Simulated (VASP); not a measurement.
Set up this calculation in VASP 6.6.1, as the native input.

- Task: single point
- Functional: revPBE
- Dispersion: D3(BJ)
- Potentials or basis: VASP PAW PBE potentials, release 64 (Ge_d)
- Cutoff: 410 eV
- k mesh: 12 × 12 × 1
- Occupations: gaussian, width 0.03 eV
- Spin: no spin polarisation
- Dipole correction: yes
- Further INCAR settings: ALGO = Normal; EDIFF = 1e-06; NBANDS = 21; NELMDL = -8

The structure of Ge lies in POSCAR:

```
Ge
1.0
    4.0255251636      0.0000000000      0.0000000000
   -2.0127625818      3.4862070552      0.0000000000
    0.0000000000      0.0000000000     25.1599999975
Ge
2
Direct
    0.3333333333      0.6666666667      0.2778106076
    0.6666666667      0.3333333333      0.3056552112
```

One way to write it, as run:

INCAR

```
PREC = Accurate
ENCUT = 410
EDIFF = 1E-6
ISMEAR = 0
SIGMA = 0.03
LREAL = F
LASPH = T
NELM = 120
ALGO = Normal
ISIF = 2
LWAVE = F
LCHARG = T
LDIPOL = T
IDIPOL = 3
DIPOL = 0.5 0.5 0.292
GGA = RE
IVDW = 12
LELF = T
LVHAR = T
LVACPOTAV = T
NBANDS = 21
GGA_COMPAT = F
NELMDL = -8
```

KPOINTS

```
Automatic mesh
0
Gamma
  12 12 1
```

Potentials or basis: VASP PAW PBE potentials, release 64 (Ge_d).

Command:

```console
$ cat potpaw_PBE.64/Ge_d/POTCAR > POTCAR
$ mpirun -np 1 vasp_std > vasp.out
```

Results of the run:

| Item | Value |
| --- | --- |
| Band gap on the k mesh | zero (filled and empty bands touch) |
| Dispersion energy per atom | -0.306 eV |

Wall time 4 min on 1 thread of Intel Xeon 8481C (shared host), peak memory 0.38 GiB.
